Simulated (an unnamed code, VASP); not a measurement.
Two plane-wave programs on Ga2As

```xyz
6
Lattice="-0.2982 -0.0089 4.0036 4.0031 -0.0104 -0.3207 -0.0148 7.6018 -0.0100" Properties=species:S:1:pos:R:3 pbc="T T T"
Ga    2.6303    1.4806    0.1320
Ga    3.5341    4.4712   -0.7985
Ga    4.4889    2.2928    1.9699
Ga    1.3773    6.9152    1.3721
As    1.7441    4.3551    1.0015
As   -0.3974   -0.5648    3.1828
```

Change from the starting cell: cell x2, atoms moved at random (sigma 0.1 Å) and cell strained at random (1.5 %), then relaxed without symmetry.

Alike in both runs: functional PBE; k mesh 6 × 6 × 4; occupations gaussian, width 0.2 eV; no spin polarisation.

The unnamed code relaxed the structure, and its values are those at the end. VASP's run is a single point on that final structure, the one shown.

|  | VASP | unnamed code |
| --- | --- | --- |
| version | VASP 6.6.1 | unnamed code |
| potentials or method | VASP PAW PBE potentials, release 64 (Ga_d, As) | scalar-relativistic, plane waves, PAW |
| plane-wave cutoff (eV) | 520 | 420 |
| valence electrons in the cell | 62 | 82 |

The unnamed code gave:

| Quantity | Value |
| --- | --- |
| gap on the k mesh at the Fermi level (eV) | none |
| pressure (GPa) | 0.1 |
| rms of the force components (eV/Å) | 0.005 |

What did VASP give for the same quantities?

gap on the k mesh at the Fermi level (eV): none; pressure (GPa): 0.2; rms of the force components (eV/Å): 0.005.

A gap of «none» marks a metal or a gap that the smearing closes. VASP's potentials hold 62 valence electrons a cell and the unnamed code's 82, so a difference there can come from the potentials and not from the codes.

Run times:

|  | unnamed code | VASP |
| --- | --- | --- |
| wall time | 7.7 min | not given |
| run on | 1 thread | 1 core |
| processor | AMD EPYC 9R45 (Zen 5) | Intel Xeon 6975P-C (Granite Rapids) |
| launch command | `dft run input.yaml --threads 1 --pin off --max-ram 2560MiB --backend cpu --events-out ev --progress --plain --runs-dir out` | `mpirun -np 1 vasp_std > vasp.out` |

Each time is that of a single run on a host shared with other jobs, which can slow it. The unnamed code's time covers its whole relaxation, of 22 steps. The unnamed code was a development build. These times show the scale of the cost.
